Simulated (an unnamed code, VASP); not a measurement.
**Al3Ni2 in VASP and in the unnamed code**

```xyz
5
Lattice="4.0031 0.0000 0.0000 -2.0016 3.4668 0.0000 0.0972 0.0000 4.8595" Properties=species:S:1:pos:R:3 pbc="T T T"
Al    0.0000    0.0000    0.0000
Al    0.0654    2.3116    3.1479
Al    2.0334    1.1552    1.7116
Ni    0.0100    2.3113    0.7073
Ni    2.0888    1.1555    4.1522
```

Change from the starting cell: shear of c along a, cell held, atoms relaxed: +2.0 %.

Alike in both runs: functional PBEsol; k mesh 12 × 12 × 8; occupations gaussian, width 0.1 eV; no spin polarisation.

The unnamed code relaxed the structure, and its values are those at the end. VASP's run is a single point on that final structure, the one shown.

|  | VASP | unnamed code |
| --- | --- | --- |
| version | VASP 6.6.1 | unnamed code |
| potentials or method | VASP PAW PBE potentials, release 64 (Al, Ni), cutoff 520 eV | scalar-relativistic, plane waves, PAW |
| valence electrons in the cell | 29 | 45 |

The unnamed code gave:

| Quantity | Value |
| --- | --- |
| gap on the k mesh at the Fermi level (eV) | none |
| pressure (GPa) | 0.0 |
| rms of the force components (eV/Å) | 0.000 |

Problem. Which values does VASP return?

Solution. gap on the k mesh at the Fermi level (eV): none; pressure (GPa): 0.2; rms of the force components (eV/Å): 0.005.

VASP's potentials were made for PBE, not for PBEsol. A gap of «none» marks a metal or a gap that the smearing closes. The functional is the same, so the differences come from potentials, cutoffs and numerics. VASP's potentials hold 29 valence electrons a cell and the unnamed code's 45, so a difference there can come from the potentials and not from the codes. The unnamed code's warnings: stress scf threshold loose.

Time and hardware:

- unnamed code: 150 s of wall time on 1 thread of an Intel Xeon Platinum 8259CL (Skylake/Cascade Lake), started by `dft run input.yaml --threads 1 --pin off --max-ram 2560MiB --backend cpu --events-out ev --progress --plain --runs-dir out`.

Each run was timed once on a shared host, so it is rough. The unnamed code's time covers its whole relaxation, of 3 steps. The unnamed code was a development build. These times show the scale of the cost.
